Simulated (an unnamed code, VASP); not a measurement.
## Two plane-wave programs on TaCu19

```
CELL_PARAMETERS angstrom
4.97511 0.00000 0.00000
-2.48756 4.30857 0.00000
0.00000 0.00000 20.12436
ATOMIC_POSITIONS crystal
Cu 0.00025 0.00013 0.29736
Cu 0.00000 0.50000 0.29649
Cu 0.49987 0.00013 0.29736
Cu 0.49987 0.49975 0.29736
Cu 0.33333 0.16667 0.39670
Cu 0.33396 0.66698 0.39695
Cu 0.83302 0.16604 0.39695
Cu 0.83302 0.66698 0.39695
Cu 0.66629 0.33314 0.49726
Cu 0.66667 0.83333 0.49781
Cu 0.16686 0.33314 0.49726
Cu 0.16686 0.83371 0.49726
Cu 0.99817 0.99909 0.59865
Cu 0.50091 0.50183 0.59865
Cu 0.50091 0.99909 0.59865
Cu 0.33825 0.66913 0.71015
Cu 0.33333 0.16667 0.69861
Cu 0.83087 0.66913 0.71015
Cu 0.83087 0.16175 0.71015
Ta 0.00000 0.50000 0.60925
```

Alike in both runs: functional LDA; k mesh 6 × 6 × 1; occupations methfessel-paxton of order 1, width 0.1 eV; no spin polarisation.

The unnamed code relaxed the structure, and its values are those at the end. VASP's run is a single point on that final structure, the one shown.

|  | VASP | unnamed code |
| --- | --- | --- |
| version | VASP 6.6.1 | unnamed code |
| potentials or method | VASP PAW LDA potentials, release 64 (Cu, Ta_pv) | scalar-relativistic, plane waves, PAW |
| plane-wave cutoff (eV) | 520 | 420 |
| valence electrons in the cell | 220 | 374 |

```tsv
	VASP	unnamed code	unnamed code less VASP
gap on the k mesh at the Fermi level (eV)	none	none	-
rms of the force components (eV/Å)	0.012	0.006	-0.0056
```

The unnamed code warns that its potentials were made for another functional, while VASP's fit it. LDA's correlation is that of Perdew and Zunger in VASP and of Perdew and Wang (1992) in the unnamed code. A gap of «none» marks a metal or a gap that the smearing closes. VASP's potentials hold 220 valence electrons a cell and the unnamed code's 374, so a difference there can come from the potentials and not from the codes. The unnamed code's warnings: structure snapped to symmetry, vacuum density over bound.

Neither program's run includes spin-orbit coupling.

Run times:

|  | unnamed code | VASP |
| --- | --- | --- |
| wall time | 216 s | not given |
| run on | 4 threads | 1 core |
| processor | AMD EPYC 7R43 (Zen 3) | virtual AMD Turin |
| launch command | `dft run input.yaml --threads 4 --pin off --max-ram 10240MiB --backend cpu --events-out ev --progress --plain --runs-dir out` | `mpirun -np 1 vasp_std > vasp.out` |

Each time is that of a single run on a shared host, so it is rough. The unnamed code's time covers its whole relaxation, of 5 steps. The unnamed code was a development build. These times show the scale of the cost.
